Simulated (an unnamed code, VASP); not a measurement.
**One calculation of ZnCd5O6, two programs**

INCAR

```
SYSTEM = ZnCd5O6
PREC = Accurate ; ENCUT = 520
EDIFF = 1E-7 ; ISMEAR = 0
SIGMA = 0.1 ; LREAL = .False.
LASPH = .True. ; NELM = 80
ALGO = Fast ; ISIF = 2
LWAVE = .False. ; LCHARG = .False.
GGA = PE ; NBANDS = 66
```

The input KPOINTS:

```
regular mesh
0
Gamma
  6 6 2
  0 0 0
```

Contents of POSCAR:

```
ZnCd5O6
1.0
    3.3431669000      0.0000000000      0.0000000000
    0.0000000000      3.3431669000      0.0000000000
    0.0000000000      0.0000000000     14.0239634000
Zn Cd O
1 5 6
Direct
    0.5000000000      0.5000000000      0.5000000000
    0.0000000000      0.0000000000      0.0000000000
    0.5000000000      0.5000000000      0.1723040000
    0.0000000000      0.0000000000      0.3410190000
    0.0000000000      0.0000000000      0.6589810000
    0.5000000000      0.5000000000      0.8276960000
    0.0000000000      0.0000000000      0.1710270000
    0.5000000000      0.5000000000      0.3479440000
    0.0000000000      0.0000000000      0.5000000000
    0.5000000000      0.5000000000      0.6520560000
    0.0000000000      0.0000000000      0.8289730000
    0.5000000000      0.5000000000      0.0000000000
```

Input for the unnamed code:

```yaml
crystal:
  lattice:
    - [3.3431669, 0.0, 0.0]
    - [0.0, 3.3431669, 0.0]
    - [0.0, 0.0, 14.0239634]
  atoms:
    - { symbol: Zn, position: [0.5, 0.5, 0.5] }
    - { symbol: Cd, position: [0.0, 0.0, 0.0] }
    - { symbol: Cd, position: [0.5, 0.5, 0.172304] }
    - { symbol: Cd, position: [0.0, 0.0, 0.341019] }
    - { symbol: Cd, position: [0.0, 0.0, 0.658981] }
    - { symbol: Cd, position: [0.5, 0.5, 0.827696] }
    - { symbol: O, position: [0.0, 0.0, 0.171027] }
    - { symbol: O, position: [0.5, 0.5, 0.347944] }
    - { symbol: O, position: [0.0, 0.0, 0.5] }
    - { symbol: O, position: [0.5, 0.5, 0.652056] }
    - { symbol: O, position: [0.0, 0.0, 0.828973] }
    - { symbol: O, position: [0.5, 0.5, 0.0] }
basis:
  ecutwfc: 420
kpoints:
  mp_grid: { grid: [6, 6, 2] }
hamiltonian:
  xc: pbe
scf:
  occupations: { method: gaussian, width: 0.1 }
  lower_state_search: "off"
output:
  forces: true
  stress: true
  eigenvalues: true
```

Alike in both runs: task single point; functional PBE; k mesh 6 × 6 × 2; occupations gaussian, width 0.1 eV; no spin polarisation.

|  | VASP | unnamed code |
| --- | --- | --- |
| version | VASP 6.6.1 | unnamed code |
| potentials or method | VASP PAW PBE potentials, release 64 (Zn, Cd, O) | scalar-relativistic, plane waves, PAW |
| plane-wave cutoff (eV) | 520 | 420 |
| valence electrons in the cell | 108 | 148 |

The unnamed code gave:

```
gap on the k mesh at the Fermi level (eV) : none
pressure (GPa)                            : 0.0
rms of the force components (eV/Å)        : 0.001
```

Problem. Estimate VASP's values.

Solution. gap on the k mesh at the Fermi level (eV): none; pressure (GPa): 1.2; rms of the force components (eV/Å): 0.012.

Atom by atom the forces differ by 0.012 eV/Å (rms over components). A gap of «none» marks a metal or a gap that the smearing closes. VASP's potentials hold 108 valence electrons a cell and the unnamed code's 148, so a difference there can come from the potentials and not from the codes.

How long it took:

- unnamed code: 2.2 s of wall time on 4 threads of an Intel Xeon 6975P-C (Granite Rapids), started by `dft run input.yaml --threads 4 --pin off --max-ram 8192MiB --backend cpu --events-out ev --progress --plain --runs-dir out`.

Each time is that of a single run on a host shared with other jobs, which can slow it. A time includes anything else that the run computed. The unnamed code was a development build. These times show the scale of the cost.
